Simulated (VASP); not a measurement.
Al4C:

```xyz
10
Lattice="3.0881 -0.0254 0.0589 -1.5661 2.7062 -0.0200 0.3429 0.0637 17.2929" Properties=species:S:1:pos:R:3 pbc="T T T"
Al    0.0565    1.8340    7.6898
Al    0.3174    1.8983   16.3014
Al   -0.0718    1.7566    3.1826
Al    0.2247    1.9012   11.9418
Al    1.6283    0.9203    1.0698
Al    1.6917    0.9613    9.6924
Al    1.6939    0.8463    5.5025
Al    1.8425    0.9037   14.0439
C     3.3179    0.0536    8.6595
C     0.3614   -0.0271   17.2421
```

```yaml
Program: VASP 6.6.1
Task: relaxation of cell and atoms
Functional: PBE
Potentials_or_basis: VASP PAW PBE potentials, release 64 (Al, C)
Cutoff: 600 eV
k_mesh: 9 × 9 × 2
Occupations: gaussian, width 0.2 eV
Spin: no spin polarisation
```

At the start: pressure 2.5 GPa; volume 14.38 Å³/atom.

Q: Where does the relaxation end?

A: Over 16 steps the energy falls by 56.2 meV/atom and the volume is 14.43 Å³/atom (+0.3 %); space group C2 (No. 5, to 0.05 Å).

The path:
```
step  energy change (eV)  largest force (eV/Å)  pressure (GPa)  volume (Å³)
   1              0.0000                2.3272            2.54       143.78
   2             -0.4174                0.8678           -3.34       148.49
   3             -0.4417                0.7851           -2.41       147.54
   4             -0.5348                0.2682            0.45       143.81
   5             -0.5348                0.2696            0.44       143.83
   6             -0.5465                0.1699            0.10       144.34
   7             -0.5484                0.1362           -0.09       144.65
   8             -0.5521                0.1195           -0.16       144.61
   9             -0.5534                0.1267           -0.22       144.57
  10             -0.5561                0.1135            0.09       144.18
  11             -0.5569                0.1109            0.40       143.81
  12             -0.5592                0.0768            0.22       144.03
  13             -0.5606                0.0689           -0.04       144.37
  14             -0.5614                0.0340           -0.04       144.36
  15             -0.5615                0.0292           -0.04       144.36
  16             -0.5617                0.0238            0.04       144.28
```

Final structure:
```
CELL_PARAMETERS angstrom
3.07339 0.00086 0.02086
-1.53599 2.66185 -0.01688
0.12012 -0.04311 17.63396
ATOMIC_POSITIONS crystal
Al 0.33894 0.67389 0.44085
Al 0.34037 0.66052 0.94064
Al 0.31986 0.65453 0.18861
Al 0.33628 0.67400 0.68876
Al 0.66517 0.33103 0.05916
Al 0.66464 0.34463 0.55941
Al 0.65371 0.32076 0.31130
Al 0.67631 0.33591 0.81123
C 0.00204 0.00920 0.50014
C 0.00268 0.99554 0.99991
```

Time and hardware: the PBE cell relaxation behind this (10 atoms in its input) took 61 min of wall time on one MPI rank of Intel Xeon Platinum 8259CL (Skylake/Cascade Lake). Command: `mpirun -np 1 vasp_std > vasp.out`. The host was shared, so the time is rough.
